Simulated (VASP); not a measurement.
# MgB2 (P6/mmm) in VASP: single point with r2SCAN

Aim: the single point of MgB2 with r2SCAN.

Everything below comes from runs of VASP 6.6.1. Logs are shortened: lines on timing, memory, paths and dates and some standing lists are left out, and cuts for length are marked.

### 1 The cell of the first run

It takes space group P6/mmm (No. 191, hexagonal). Conventional cell: a = 3.071 Å, b = 3.071 Å, c = 3.501 Å, α = 90.00°, β = 90.00°, γ = 120.00°. Mg (site symmetry 6/mmm) has 12 B at 2.49 Å and 6 Mg at 3.07 Å within 3.3 Å. Within 2.5 Å of B (site symmetry -6m2) lie 3 B at 1.77 Å and 6 Mg at 2.49 Å.

### 2 Single point, r2SCAN

Contents of POSCAR:

```
MgB2
1.0
    3.0714077020      0.0000000000      0.0000000000
   -1.5357038510      2.6599170954      0.0000000000
    0.0000000000      0.0000000000      3.5014572137
Mg B
1 2
Direct
    0.0000000000      0.0000000000      0.0000000000
    0.3333333333      0.6666666667      0.5000000000
    0.6666666667      0.3333333333      0.5000000000
```

Contents of INCAR.step1:

```
SYSTEM = MgB2
PREC = Accurate
ENCUT = 920
ISMEAR = -1
SIGMA = 0.02
LREAL = .FALSE.
LASPH = .TRUE.
NELM = 120
NBANDS = 15
GGA = PE
ALGO = Normal
EDIFF = 1E-5
LWAVE = .TRUE.
LCHARG = .FALSE.
GGA_COMPAT = .FALSE.
```

Contents of INCAR.step2:

```
SYSTEM = MgB2
PREC = Accurate
ENCUT = 920
EDIFF = 1E-6
ISMEAR = -1
SIGMA = 0.02
LREAL = .FALSE.
LASPH = .TRUE.
NELM = 120
ALGO = Normal
ISIF = 2
LWAVE = .FALSE.
LCHARG = .FALSE.
METAGGA = R2SCAN
LMIXTAU = .TRUE.
NBANDS = 15
ISTART = 1
GGA_COMPAT = .FALSE.
```

Contents of KPOINTS:

```
Automatic mesh
0
G
  12 12 6
  0 0 0
```

Potentials or basis: VASP PAW PBE potentials, release 64 (Mg_sv, B).

Launch:

```sh
> cat potpaw_PBE.64/Mg_sv/POTCAR potpaw_PBE.64/B/POTCAR > POTCAR
> cp INCAR.step1 INCAR
> mpirun -np 1 vasp_std > vasp.out
> cp INCAR.step2 INCAR
> mpirun -np 1 vasp_std > vasp.out
```

OUTCAR:

```text
SYSTEM = MgB2
   PREC = Accurate
   ENCUT = 920
   EDIFF = 1E-6
   ISMEAR = -1
   LREAL = .FALSE.
   LASPH = .TRUE.
   NELM = 120
   ISIF = 2
   METAGGA = R2SCAN
   ISTART = 1

 ion  position               nearest neighbor table
   1  0.000  0.000  0.000-
   2  0.333  0.667  0.500-   3 1.77   3 1.77   3 1.77
   3  0.667  0.333  0.500-   2 1.77   2 1.77   2 1.77

  LATTYP: Found a hexagonal cell.
 ALAT       =     3.0714077020
 C/A-ratio  =     1.1400170715

  Lattice vectors:

 A1 = (   3.0714077020,   0.0000000000,   0.0000000000)
 A2 = (  -1.5357038510,   2.6599170954,   0.0000000000)
 A3 = (   0.0000000000,   0.0000000000,   3.5014572137)

Analysis of symmetry for initial positions (statically):
=====================================================================
 Subroutine PRICEL returns:
 Original cell was already a primitive cell.

 Routine SETGRP: Setting up the symmetry group for a
 hexagonal supercell.

 Subroutine GETGRP returns: Found 24 space group operations
 (whereof 24 operations were pure point group operations)
 out of a pool of 24 trial point group operations.

The static configuration has the point symmetry D_6h.

Analysis of symmetry for dynamics (positions and initial velocities):
=====================================================================
 Subroutine PRICEL returns:
 Original cell was already a primitive cell.

 Routine SETGRP: Setting up the symmetry group for a
 hexagonal supercell.

 Subroutine GETGRP returns: Found 24 space group operations
 (whereof 24 operations were pure point group operations)
 out of a pool of 24 trial point group operations.

The dynamic configuration has the point symmetry D_6h.

 Subroutine INISYM returns: Found 24 space group operations
 (whereof 24 operations are pure point group operations),
 and found     1 'primitive' translations

----------------------------------------------------------------------------------------

                                     Primitive cell

  volume of cell :      28.6058

  direct lattice vectors                    reciprocal lattice vectors
     3.071407702  0.000000000  0.000000000     0.325583608  0.187975783  0.000000000
    -1.535703851  2.659917095  0.000000000     0.000000000  0.375951567  0.000000000
     0.000000000  0.000000000  3.501457214     0.000000000  0.000000000  0.285595379

  length of vectors
     3.071407702  3.071407702  3.501457214     0.375951567  0.375951567  0.285595379

  position of ions in fractional coordinates (direct lattice)
     0.000000000  0.000000000  0.000000000
     0.333333333  0.666666667  0.500000000
     0.666666667  0.333333333  0.500000000

  ion indices of the primitive-cell ions
   primitive index   ion index
                 1           1
                 2           2
                 3           3

----------------------------------------------------------------------------------------

 KPOINTS: Automatic mesh

Automatic generation of k-mesh.
 Grid dimensions read from file:
 generate k-points for:   12   12    6

 Generating k-lattice:

  Cartesian coordinates                     Fractional coordinates (reciprocal lattice)
     0.027131967  0.015664649  0.000000000     0.083333333  0.000000000  0.000000000
     0.000000000  0.031329297  0.000000000     0.000000000  0.083333333  0.000000000
     0.000000000  0.000000000  0.047599230     0.000000000  0.000000000  0.166666667

  Length of vectors
     0.031329297  0.031329297  0.047599230

  Shift w.r.t. Gamma in fractional coordinates (k-lattice)
     0.000000000  0.000000000  0.000000000

 Subroutine IBZKPT returns following result:
 ===========================================

 Found     76 irreducible k-points:

 Following reciprocal coordinates:
            Coordinates               Weight
  0.000000  0.000000  0.000000      1.000000
  0.083333 -0.000000  0.000000      6.000000
  0.166667  0.000000  0.000000      6.000000
  0.250000  0.000000  0.000000      6.000000
  0.333333  0.000000  0.000000      6.000000
  0.416667  0.000000  0.000000      6.000000
[... 16 lines left out ...]
  0.250000  0.000000  0.166667     12.000000
  0.333333  0.000000  0.166667     12.000000
 [... further k-points ...]
   k-points           NKPTS =     76   k-points in BZ     NKDIM =     76   number of bands    NBANDS=     15
   number of dos      NEDOS =    301   number of ions     NIONS =      3
   total plane-waves  NPLWV =  32400
   dimension x,y,z NGX =    30 NGY =   30 NGZ =   36
   dimension x,y,z NGXF=    60 NGYF=   60 NGZF=   72
   ions per type =               1   2
   NGX,Y,Z   is equivalent  to a cutoff of  16.24, 16.24, 17.09 a.u.
   NGXF,Y,Z  is equivalent  to a cutoff of  32.48, 32.48, 34.18 a.u.
 SYSTEM =  MgB2
   PREC   = accura    normal or accurate (medium, high low for compatibility)
   ISTART =      1    job   : 0-new  1-cont  2-samecut
   ICHARG =      0    charge: 1-file 2-atom 10-const
   ISPIN  =      1    spin polarized calculation?
   LNONCOLLINEAR =      F non collinear calculations
   LSORBIT =      F    spin-orbit coupling
   LASPH  =      T    aspherical Exc in radial PAW
   ENCUT  =  920.0 eV  67.62 Ry    8.22 a.u.   7.60  7.60  8.66*2*pi/ulx,y,z
   NELM   =    120;   NELMIN=  2; NELMDL=  0     # of ELM steps
   EDIFF  = 0.1E-05   stopping-criterion for ELM
   LREAL  =      F    real-space projection
   EDIFFG = 0.1E-04   stopping-criterion for IOM
   NSW    =      0    number of steps for IOM
   IBRION =     -1    ionic relax: 0-MD 1-quasi-New 2-CG
   NFREE  =      0    steps in history (QN), initial steepest desc. (CG)
   ISIF   =      2    stress and relaxation
   ISYM   =      2    0-nonsym 1-usesym 2-fastsym
   POTIM  = 0.5000    time-step for ionic-motion
   TEBEG  =    0.0;   TEEND  =   0.0 temperature during run
   PSTRESS=    0.0 pullay stress
   NELECT =      16.0000    total number of electrons
   NUPDOWN=      -1.0000    fix difference up-down
   EMIN   =  10.00;   EMAX   =-10.00  energy-range for DOS
   EFERMI =   0.00;   METHOD = LEGACY
   ISMEAR =    -1;   SIGMA  =   0.02  broadening in eV -4-tet -1-fermi 0-gaus
   EFERMI_NEDOS =   21; number of points for ismear=-14 and -15
   IALGO  =     38    algorithm
   IMIX   =      4    mixing-type and parameters
     AMIX     =   0.40;   BMIX     =  1.00
     AMIX_MAG =   1.60;   BMIX_MAG =  1.00
  volume/ion in A,a.u.               =       9.54        64.35
  Fermi-wavevector in a.u.,A,eV,Ry     =   1.348849  2.548955 24.754356  1.819394
  Thomas-Fermi vector in A             =   2.476484
   LORBIT       =      0    0 simple, 1 ext, 2 COOP (PROOUT), +10 PAW based schemes
   METAGGA = R2SCAN    functional components
   LHFCALC =     F    Hartree Fock is set to
   AEXX    =    0.0000 exact exchange contribution
   IVDW    =     0    specifies the selected vdW correction
   LEPSILON=     F    determine dielectric tensor
   LRPA    =     F    only Hartree local field effects (RPA)
 non-spin polarized calculation
  energy-cutoff  :      920.00
  volume of cell :       28.61
 maximum number of plane-waves:      1833
   NGX = 15   NGY = 15   NGZ = 17

 number of electron      16.0000006 magnetization

 Free energy of the ion-electron system (eV)
  ---------------------------------------------------
  ext. energy  EPLUGINS =         0.00000000
  ---------------------------------------------------
  free energy    TOTEN  =       -19.41783934 eV

  energy without entropy =      -19.41745445  energy(sigma->0) =      -19.41764689

 E-fermi :   5.1212     XC(G=0): -11.8905

 val. band max:        5.0609680216   @ k =   0.4167   0.0833   0.3333
 cond. band min:       5.1508853884   @ k =   0.2500   0.2500   0.5000
 fundamental gap:      0.0899173668
 Fermi energy:         5.1211634771

 k-point     1 :       0.0000    0.0000    0.0000
  band No.  band energies     occupation
      1     -72.9856      2.00000
      2     -38.0912      2.00000
      3     -38.0912      2.00000
      4     -38.0804      2.00000
      5      -8.1147      2.00000
      6       2.0682      2.00000
      7       5.5648      0.00000
      8       5.5648      0.00000
      9       7.2508      0.00000
     10      11.8592      0.00000
     11      11.8592      0.00000
     12      13.8001      0.00000
     13      16.1076      0.00000
     14      19.2063      0.00000
     15      22.6516      0.00000

 k-point     2 :       0.0833   -0.0000    0.0000
  band No.  band energies     occupation
      1     -72.9854      2.00000
      2     -38.0940      2.00000
      3     -38.0919      2.00000
      4     -38.0800      2.00000
      5      -7.9861      2.00000
      6       2.1932      2.00000
      7       4.8983      1.99997
      8       5.2568      0.00227
      9       7.3588      0.00000
     10      11.8200      0.00000
     11      12.4311      0.00000
     12      14.1091      0.00000
     13      15.6110      0.00000
     14      19.8077      0.00000
     15      22.0582      0.00000

 k-point     3 :       0.1667    0.0000    0.0000
  band No.  band energies     occupation
      1     -72.9847      2.00000
      2     -38.1017      2.00000
      3     -38.0937      2.00000
      4     -38.0788      2.00000
      5      -7.6020      2.00000
      6       2.5655      2.00000
      7       3.3551      2.00000
      8       4.5818      2.00000
      9       7.6945      0.00000
     10      11.4749      0.00000
     11      13.8880      0.00000
     12      14.3084      0.00000
     13      14.8864      0.00000
     14      21.0049      0.00000
     15      21.3547      0.00000
[... 343 lines left out ...]
 k-point    23 :       0.2500    0.0000    0.1667
  band No.  band energies     occupation
      1     -72.9838      2.00000
      2     -38.1119      2.00000
      3     -38.0961      2.00000
      4     -38.0791      2.00000
      5      -6.7365      2.00000
      6       1.5792      2.00000
      7       1.7770      2.00000
      8       3.9568      2.00000
      9       9.9294      0.00000
     10      11.0650      0.00000
     11      11.7815      0.00000
     12      15.9423      0.00000
     13      16.5360      0.00000
     14      18.4998      0.00000
     15      18.9651      0.00000

 k-point    24 :       0.3333    0.0000    0.1667
  band No.  band energies     occupation
      1     -72.9829      2.00000
      2     -38.1222      2.00000
      3     -38.0986      2.00000
      4     -38.0774      2.00000
      5      -5.8722      2.00000
      6      -0.1320      2.00000
      7       2.5382      2.00000
      8       3.3884      2.00000
      9       9.0055      0.00000
     10      10.4401      0.00000
     11      11.8518      0.00000
     12      16.2912      0.00000
     13      17.7015      0.00000
     14      18.3911      0.00000
     15      18.6132      0.00000

 [... further k-points ...]

------------------------ aborting loop because EDIFF is reached ----------------------------------------

  FORCE on cell =-STRESS in cart. coord.  units (eV):
  Direction    XX          YY          ZZ          XY          YZ          ZX
  --------------------------------------------------------------------------------------
  -------------------------------------------------------------------------------------
  Total        0.0423408      0.0423408      0.0500201     -0.0000000      0.0000000      0.0000000
  in kB        2.3714582      2.3714582      2.8015670     -0.0000000      0.0000000      0.0000000
  external PRESSURE =       2.5148278 kB  Pullay stress =       0.0000000 kB

 VOLUME and BASIS-vectors are now :
 -----------------------------------------------------------------------------
  energy-cutoff  :      920.00
  volume of cell :       28.61
      direct lattice vectors                 reciprocal lattice vectors
     3.071407702  0.000000000  0.000000000     0.325583608  0.187975783  0.000000000
    -1.535703851  2.659917095  0.000000000     0.000000000  0.375951567  0.000000000
     0.000000000  0.000000000  3.501457214     0.000000000  0.000000000  0.285595379

 POSITION                                       TOTAL-FORCE (eV/Angst)
 -----------------------------------------------------------------------------------
      0.00000      0.00000      0.00000         0.000000      0.000000      0.000000
     -0.00000      1.77328      1.75073         0.000000      0.000000      0.000000
      1.53570      0.88664      1.75073        -0.000000     -0.000000     -0.000000
 -----------------------------------------------------------------------------------
    total drift:                                0.000000     -0.000000      0.000000

  FREE ENERGIE OF THE ION-ELECTRON SYSTEM (eV)
  ---------------------------------------------------
  free  energy   TOTEN  =       -19.4178393371 eV

  energy  without entropy=      -19.4174544482  energy(sigma->0) =      -19.41764689
```

Run time: 4 min. Hardware: 1 thread of AMD EPYC 7R43 (Zen 3), shared host; peak memory 0.19 GiB.

Results:

| Item | Value |
| --- | --- |
| Free energy | -19.4178 eV |
| Pressure | 0.3 GPa |
| Band gap on the k mesh | zero (bands 8 and 9 overlap by 4.03 eV) |

Caveat: the PAW data sets were made with another functional, which shifts forces and pressure a little.

The gap in the log of VASP goes by the Fermi energy; the results here count the filled bands.